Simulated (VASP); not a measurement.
# KEuCu3 (Pm-3m) in VASP: notebook

Runs on KEuCu3. Level: PBE. Tasks: single point.

All numbers are computed with VASP 6.6.1; they aren't measurements. Logs are shortened: lines on timing, memory, paths and dates and some standing lists are left out, and cuts for length are marked.

### 1 The cell of the first run

The structure is cubic, space group Pm-3m (No. 221). The conventional cell has a = 5.313 Å, b = 5.313 Å, c = 5.313 Å, α = 90.00°, β = 90.00°, γ = 90.00°. K (site symmetry m-3m) has 6 Cu at 2.66 Å within 3.5 Å. Eu (site symmetry m-3m) has 12 Cu at 3.76 Å and 8 K at 4.60 Å within 4.9 Å. Cu (site symmetry 4/mmm) has 2 K at 2.66 Å within 3.5 Å.

The cell was generated, and may not be a known phase.

### 2 Single point, PBE, collinear spin, ferromagnetic start

File INCAR:

```
SYSTEM = KEuCu3
PREC = Accurate ; ENCUT = 520
EDIFF = 1E-6 ; ISMEAR = 0
SIGMA = 0.1 ; LREAL = .False.
LASPH = .True. ; NELM = 150
ALGO = Normal ; ISIF = 2
LWAVE = .False. ; LCHARG = .False.
ISPIN = 2 ; MAGMOM = 0 7.6 0 0 0
LORBIT = 11 ; LMAXMIX = 6
GGA = PE ; NBANDS = 42
```

File KPOINTS:

```
Automatic mesh
0
Gamma
  8 8 8
  0 0 0
```

File POSCAR:

```
KEuCu3
1.0
    5.3131219822      0.0000000000      0.0000000000
    0.0000000000      5.3131219822      0.0000000000
    0.0000000000      0.0000000000      5.3131219822
K Eu Cu
1 1 3
Direct
    0.5000000000      0.5000000000      0.5000000000
    0.0000000000      0.0000000000      0.0000000000
    0.0000000000      0.5000000000      0.5000000000
    0.5000000000      0.5000000000      0.0000000000
    0.5000000000      0.0000000000      0.5000000000
```

Potentials or basis: VASP PAW PBE potentials, release 64 (K_sv, Eu, Cu).

On the command line:

```bash
$ cat potpaw_PBE.64/K_sv/POTCAR potpaw_PBE.64/Eu/POTCAR potpaw_PBE.64/Cu/POTCAR > POTCAR
$ mpirun -np 1 vasp_std > vasp.out
```

OUTCAR:

```text
SYSTEM = KEuCu3
   PREC = Accurate
   ENCUT = 520
   EDIFF = 1E-6
   ISMEAR = 0
   LREAL = .False.
   LASPH = .True.
   NELM = 150
   ISIF = 2
   ISPIN = 2
   LORBIT = 11
   GGA = PE

 ion  position               nearest neighbor table
   1  0.500  0.500  0.500-   3 2.66   4 2.66   5 2.66   4 2.66   5 2.66   3 2.66
   2  0.000  0.000  0.000-
   3  0.000  0.500  0.500-   1 2.66   1 2.66
   4  0.500  0.500  0.000-   1 2.66   1 2.66
   5  0.500  0.000  0.500-   1 2.66   1 2.66

  LATTYP: Found a simple cubic cell.
 ALAT       =     5.3131219822

  Lattice vectors:

 A1 = (   5.3131219822,   0.0000000000,   0.0000000000)
 A2 = (   0.0000000000,   5.3131219822,   0.0000000000)
 A3 = (   0.0000000000,   0.0000000000,   5.3131219822)

Analysis of symmetry for initial positions (statically):
=====================================================================
 Subroutine PRICEL returns:
 Original cell was already a primitive cell.

 Routine SETGRP: Setting up the symmetry group for a
 simple cubic supercell.

 Subroutine GETGRP returns: Found 48 space group operations
 (whereof 48 operations were pure point group operations)
 out of a pool of 48 trial point group operations.

The static configuration has the point symmetry O_h .

Analysis of symmetry for dynamics (positions and initial velocities):
=====================================================================
 Subroutine PRICEL returns:
 Original cell was already a primitive cell.

 Routine SETGRP: Setting up the symmetry group for a
 simple cubic supercell.

 Subroutine GETGRP returns: Found 48 space group operations
 (whereof 48 operations were pure point group operations)
 out of a pool of 48 trial point group operations.

The dynamic configuration has the point symmetry O_h .

Analysis of structural, dynamic, and magnetic symmetry:
=====================================================================
 Subroutine PRICEL returns:
 Original cell was already a primitive cell.

 Routine SETGRP: Setting up the symmetry group for a
 simple cubic supercell.

 Subroutine GETGRP returns: Found 48 space group operations
 (whereof 48 operations were pure point group operations)
 out of a pool of 48 trial point group operations.

The overall configuration has the point symmetry O_h .

 Subroutine INISYM returns: Found 48 space group operations
 (whereof 48 operations are pure point group operations),
 and found     1 'primitive' translations

----------------------------------------------------------------------------------------

                                     Primitive cell

  volume of cell :     149.9855

  direct lattice vectors                    reciprocal lattice vectors
     5.313121982  0.000000000  0.000000000     0.188213258  0.000000000  0.000000000
     0.000000000  5.313121982  0.000000000     0.000000000  0.188213258  0.000000000
     0.000000000  0.000000000  5.313121982     0.000000000  0.000000000  0.188213258

  length of vectors
     5.313121982  5.313121982  5.313121982     0.188213258  0.188213258  0.188213258

  position of ions in fractional coordinates (direct lattice)
     0.500000000  0.500000000  0.500000000
     0.000000000  0.000000000  0.000000000
     0.000000000  0.500000000  0.500000000
     0.500000000  0.500000000  0.000000000
     0.500000000  0.000000000  0.500000000

  ion indices of the primitive-cell ions
   primitive index   ion index
                 1           1
                 2           2
                 3           3
                 4           4
                 5           5

----------------------------------------------------------------------------------------

 KPOINTS: Automatic mesh

Automatic generation of k-mesh.
 Grid dimensions read from file:
 generate k-points for:    8    8    8

 Generating k-lattice:

  Cartesian coordinates                     Fractional coordinates (reciprocal lattice)
     0.023526657  0.000000000  0.000000000     0.125000000  0.000000000  0.000000000
     0.000000000  0.023526657  0.000000000     0.000000000  0.125000000  0.000000000
     0.000000000  0.000000000  0.023526657     0.000000000  0.000000000  0.125000000

  Length of vectors
     0.023526657  0.023526657  0.023526657

  Shift w.r.t. Gamma in fractional coordinates (k-lattice)
     0.000000000  0.000000000  0.000000000

 Subroutine IBZKPT returns following result:
 ===========================================

 Found     35 irreducible k-points:

 Following reciprocal coordinates:
            Coordinates               Weight
  0.000000  0.000000  0.000000      1.000000
  0.125000  0.000000  0.000000      6.000000
  0.250000  0.000000  0.000000      6.000000
  0.375000  0.000000  0.000000      6.000000
  0.500000  0.000000  0.000000      3.000000
  0.125000  0.125000  0.000000     12.000000
[... 16 lines left out ...]
  0.375000  0.375000  0.125000     24.000000
  0.500000  0.375000  0.125000     24.000000
 [... further k-points ...]
   k-points           NKPTS =     35   k-points in BZ     NKDIM =     35   number of bands    NBANDS=     42
   number of dos      NEDOS =    301   number of ions     NIONS =      5
   total plane-waves  NPLWV =  64000
   dimension x,y,z NGX =    40 NGY =   40 NGZ =   40
   dimension x,y,z NGXF=    80 NGYF=   80 NGZF=   80
   ions per type =               1   1   3
   NGX,Y,Z   is equivalent  to a cutoff of  12.52, 12.52, 12.52 a.u.
   NGXF,Y,Z  is equivalent  to a cutoff of  25.03, 25.03, 25.03 a.u.
 SYSTEM =  KEuCu3
   PREC   = accura    normal or accurate (medium, high low for compatibility)
   ISTART =      0    job   : 0-new  1-cont  2-samecut
   ICHARG =      2    charge: 1-file 2-atom 10-const
   ISPIN  =      2    spin polarized calculation?
   LNONCOLLINEAR =      F non collinear calculations
   LSORBIT =      F    spin-orbit coupling
   LASPH  =      T    aspherical Exc in radial PAW
   ENCUT  =  520.0 eV  38.22 Ry    6.18 a.u.   9.88  9.88  9.88*2*pi/ulx,y,z
   NELM   =    150;   NELMIN=  2; NELMDL= -5     # of ELM steps
   EDIFF  = 0.1E-05   stopping-criterion for ELM
   LREAL  =      F    real-space projection
   EDIFFG = 0.1E-04   stopping-criterion for IOM
   NSW    =      0    number of steps for IOM
   IBRION =     -1    ionic relax: 0-MD 1-quasi-New 2-CG
   NFREE  =      0    steps in history (QN), initial steepest desc. (CG)
   ISIF   =      2    stress and relaxation
   ISYM   =      2    0-nonsym 1-usesym 2-fastsym
   POTIM  = 0.5000    time-step for ionic-motion
   TEBEG  =    0.0;   TEEND  =   0.0 temperature during run
   PSTRESS=    0.0 pullay stress
   NELECT =      59.0000    total number of electrons
   NUPDOWN=      -1.0000    fix difference up-down
   EMIN   =  10.00;   EMAX   =-10.00  energy-range for DOS
   EFERMI =   0.00;   METHOD = LEGACY
   ISMEAR =     0;   SIGMA  =   0.10  broadening in eV -4-tet -1-fermi 0-gaus
   EFERMI_NEDOS =   21; number of points for ismear=-14 and -15
   IALGO  =     38    algorithm
   IMIX   =      4    mixing-type and parameters
     AMIX     =   0.40;   BMIX     =  1.00
     AMIX_MAG =   1.60;   BMIX_MAG =  1.00
  volume/ion in A,a.u.               =      30.00       202.43
  Fermi-wavevector in a.u.,A,eV,Ry     =   1.199524  2.266772 19.576859  1.438859
  Thomas-Fermi vector in A             =   2.335385
   LORBIT       =     11    0 simple, 1 ext, 2 COOP (PROOUT), +10 PAW based schemes
   GGA     = PE    functional components
   LHFCALC =     F    Hartree Fock is set to
   AEXX    =    0.0000 exact exchange contribution
   IVDW    =     0    specifies the selected vdW correction
   LEPSILON=     F    determine dielectric tensor
   LRPA    =     F    only Hartree local field effects (RPA)
 spin polarized calculation
 Gauss-broadening in eV      SIGMA  =   0.10
  energy-cutoff  :      520.00
  volume of cell :      149.99
 maximum number of plane-waves:      4076
 NGX is ok and might be reduce to    40

 number of electron      59.0000083 magnetization       6.9480174

 Free energy of the ion-electron system (eV)
  ---------------------------------------------------
  ext. energy  EPLUGINS =         0.00000000
  ---------------------------------------------------
  free energy    TOTEN  =       -18.84143857 eV

  energy without entropy =      -18.82847891  energy(sigma->0) =      -18.83495874

 E-fermi :   1.4237     XC(G=0):  -8.5725

 val. band max:        1.4207617579   @ k =   0.5000   0.5000   0.3750
 cond. band min:       1.4397602231   @ k =   0.5000   0.3750   0.2500
 fundamental gap:      0.0189984652
 Fermi energy:         1.4237115136

 spin component 1

 k-point     1 :       0.0000    0.0000    0.0000
  band No.  band energies     occupation
      1     -40.2623      1.00000
      2     -28.5451      1.00000
      3     -19.0121      1.00000
      4     -19.0121      1.00000
      5     -19.0121      1.00000
      6     -12.2298      1.00000
[... 1045 lines left out ...]
     40       5.1867      0.00000
     41       5.7003      0.00000

 [... further k-points ...]

 spin component 2

 k-point     1 :       0.0000    0.0000    0.0000
  band No.  band energies     occupation
      1     -37.1333      1.00000
      2     -28.5499      1.00000
      3     -16.7408      1.00000
      4     -16.7408      1.00000
      5     -16.7408      1.00000
      6     -12.2348      1.00000
[... 1045 lines left out ...]
     40       6.1196      0.00000
     41       6.3952      0.00000

 [... further k-points ...]

 [bands above 41 left out]

------------------------ aborting loop because EDIFF is reached ----------------------------------------

  FORCE on cell =-STRESS in cart. coord.  units (eV):
  Direction    XX          YY          ZZ          XY          YZ          ZX
  --------------------------------------------------------------------------------------
  -------------------------------------------------------------------------------------
  Total       -0.0095504     -0.0095504     -0.0095504      0.0000000     -0.0000000      0.0000000
  in kB       -0.1020193     -0.1020193     -0.1020193      0.0000000     -0.0000000      0.0000000
  external PRESSURE =      -0.1020193 kB  Pullay stress =       0.0000000 kB

 VOLUME and BASIS-vectors are now :
 -----------------------------------------------------------------------------
  energy-cutoff  :      520.00
  volume of cell :      149.99
      direct lattice vectors                 reciprocal lattice vectors
     5.313121982  0.000000000  0.000000000     0.188213258  0.000000000  0.000000000
     0.000000000  5.313121982  0.000000000     0.000000000  0.188213258  0.000000000
     0.000000000  0.000000000  5.313121982     0.000000000  0.000000000  0.188213258

 POSITION                                       TOTAL-FORCE (eV/Angst)
 -----------------------------------------------------------------------------------
      2.65656      2.65656      2.65656         0.000000      0.000000      0.000000
      0.00000      0.00000      0.00000         0.000000      0.000000      0.000000
      0.00000      2.65656      2.65656         0.000000      0.000000      0.000000
      2.65656      2.65656      0.00000         0.000000      0.000000      0.000000
      2.65656      0.00000      2.65656         0.000000      0.000000      0.000000
 -----------------------------------------------------------------------------------
    total drift:                               -0.000000      0.000000     -0.000000

  FREE ENERGIE OF THE ION-ELECTRON SYSTEM (eV)
  ---------------------------------------------------
  free  energy   TOTEN  =       -18.8414385687 eV

  energy  without entropy=      -18.8284789084  energy(sigma->0) =      -18.83495874

 total charge

# of ion       s       p       d       f       tot
--------------------------------------------------
    1        1.997   5.586   0.124   0.000   7.708
    2        2.033   5.740   0.150   6.731  14.654
    3        0.517   0.056   9.273   0.000   9.846
    4        0.517   0.056   9.273   0.000   9.846
    5        0.517   0.056   9.273   0.000   9.846
--------------------------------------------------
tot          5.581  11.496  28.093   6.731  51.901

 magnetization (x)

# of ion       s       p       d       f       tot
--------------------------------------------------
    1       -0.001  -0.002  -0.002   0.000  -0.004
    2       -0.010  -0.118   0.038   6.725   6.635
    3       -0.017   0.003  -0.007   0.000  -0.021
    4       -0.017   0.003  -0.007   0.000  -0.021
    5       -0.017   0.003  -0.007   0.000  -0.021
--------------------------------------------------
tot         -0.062  -0.110   0.015   6.725   6.568
```

Run time: 8.8 min. Hardware: 1 thread of Intel Xeon Platinum 8488C (Sapphire Rapids), shared host; peak memory 0.54 GiB.

Results:

```yaml
Free_energy: -18.8414 eV
Pressure: 0.0 GPa
Net_moment: 6.95 μB per cell
Site_moments: K -0.00; Eu +6.63; Cu -0.02 μB
Valence_electrons_inside_the_program's_atomic_spheres: K 7.71; Eu 14.65; Cu 9.85
```

Caveat: spin-orbit coupling is left out, which moves the levels of the heavy elements; semilocal functionals describe open f shells poorly, which spoils levels, moments and volumes.

### 3 Single point, PBE, collinear spin, ferromagnetic start

This run uses another cell than the first one, of 20.03 Å³/atom.

File INCAR:

```
SYSTEM = KEuCu3
PREC = Accurate
ENCUT = 520
EDIFF = 1E-7
ISMEAR = 0
SIGMA = 0.1
LREAL = .False.
LASPH = .True.
NELM = 150
ALGO = Normal
ISIF = 2
LWAVE = .False.
LCHARG = .False.
ISPIN = 2
MAGMOM = 0 7 0 0 0
LORBIT = 11
LMAXMIX = 6
GGA = PE
NBANDS = 42
```

File KPOINTS:

```
Automatic mesh
0
Gamma
  4 4 4
  0 0 0
```

POSCAR: that of step 2 with these lines changed.

```diff
@@ -2,5 +2,5 @@
 1.0
-    5.3131219822      0.0000000000      0.0000000000
-    0.0000000000      5.3131219822      0.0000000000
-    0.0000000000      0.0000000000      5.3131219822
+    4.6440507500      0.0000000000      0.0000000000
+    0.0000000000      4.6440507500      0.0000000000
+    0.0000000000      0.0000000000      4.6440507500
 K Eu Cu
```

Potentials or basis: VASP PAW PBE potentials, release 64 (K_sv, Eu, Cu).

On the command line:

```bash
$ cat potpaw_PBE.64/K_sv/POTCAR potpaw_PBE.64/Eu/POTCAR potpaw_PBE.64/Cu/POTCAR > POTCAR
$ mpirun -np 1 vasp_std > vasp.out
```

It took 4.5 min on 1 thread of Intel Xeon Platinum 8488C (Sapphire Rapids), shared host; peak memory 0.29 GiB.

It converged, with:

- Free energy: -17.1422 eV
- Pressure: 16.3 GPa
- Net moment: 6.81 μB per cell
- Site moments: K -0.01; Eu +6.49; Cu -0.01 μB
- Valence electrons inside the program's atomic spheres: K 7.99; Eu 14.65; Cu 9.96

Levels at points of the mesh, in eV from the Fermi level:
Spin up:
| k point | band 30 | band 31 | band 32 | band 33 | band 34 | band 35 | band 36 | band 37 |
| --- | --- | --- | --- | --- | --- | --- | --- | --- |
| (0.00, 0.00, 0.00) | -0.25 | -0.23 | -0.23 | -0.23 | 2.52 | 2.52 | 2.52 | 3.58 |
| (0.50, 0.00, 0.00) | -0.22 | -0.17 | -0.17 | 0.94 | 0.99 | 1.30 | 1.30 | 3.20 |
| (0.50, 0.50, 0.00) | -0.23 | -0.20 | -0.14 | -0.14 | -0.14 | 1.29 | 1.29 | 3.93 |
| (0.50, 0.50, 0.50) | -0.32 | -0.19 | -0.19 | -0.19 | -0.14 | -0.14 | -0.14 | 2.33 |
Spin down:
| k point | band 23 | band 24 | band 25 | band 26 | band 27 | band 28 | band 29 | band 30 |
| --- | --- | --- | --- | --- | --- | --- | --- | --- |
| (0.00, 0.00, 0.00) | -2.31 | -2.13 | -0.21 | -0.21 | 2.50 | 2.50 | 2.50 | 4.12 |
| (0.50, 0.00, 0.00) | -2.33 | -2.31 | -1.60 | 0.52 | 1.41 | 1.73 | 1.73 | 3.03 |
| (0.50, 0.50, 0.00) | -2.24 | -2.24 | -1.40 | -0.43 | -0.43 | 1.66 | 1.66 | 4.06 |
| (0.50, 0.50, 0.50) | -2.24 | -0.17 | -0.17 | -0.17 | -0.12 | -0.12 | -0.12 | 2.03 |

Caveat: the cell stands under pressure; spin-orbit coupling is left out, which moves the levels of the heavy elements; semilocal functionals describe open f shells poorly, which spoils levels, moments and volumes.
